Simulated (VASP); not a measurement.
A run of VASP 6.6.1 is set up as follows.

File INCAR:

```
ALGO = Normal ; EDIFF = 1E-6
ENCUT = 520 ; GGA = PE
ISIF = 2 ; ISMEAR = 0
LASPH = True ; LCHARG = True
LELF = True ; LREAL = False
LVHAR = True ; LWAVE = False
NBANDS = 14 ; NELM = 100
PREC = Accurate ; SIGMA = 0.1
```

File KPOINTS:

```
k-points
0
Gamma
  20 20 20
```

POSCAR

```
HfN
1.0
    0.0000000000      2.1258003892      2.5509604671
    2.1258003892      0.0000000000      2.5509604671
    2.1258003892      2.1258003892      0.0000000000
Hf N
1 1
Direct
    0.0000000000      0.0000000000      0.0000000000
    0.5000000000      0.5000000000      0.5000000000
```

Potentials or basis: VASP PAW PBE potentials, release 64 (Hf_pv, N).

Launch:

```sh
$ cat potpaw_PBE.64/Hf_pv/POTCAR potpaw_PBE.64/N/POTCAR > POTCAR
$ mpirun -np 1 vasp_std > vasp.out
```

(1) Estimate the pressure.

(2) What does it give for the band gap on the k mesh?

Answers

(1) 23.6 GPa.

(2) zero (an odd number of electrons rules out a gap without spin polarisation).

Caveat: the stress differs along the axes, from -18 to 45 GPa; spin-orbit coupling is left out, which moves the levels of the heavy elements; an odd number of electrons without spin polarisation forces a metal; a magnetic or distorted state may lie lower.

Cost: the PBE single point behind this (2 atoms in its input) took 3.1 min on one MPI rank of Intel Xeon Platinum 8259CL (Skylake/Cascade Lake). The host was shared, so the time is rough.
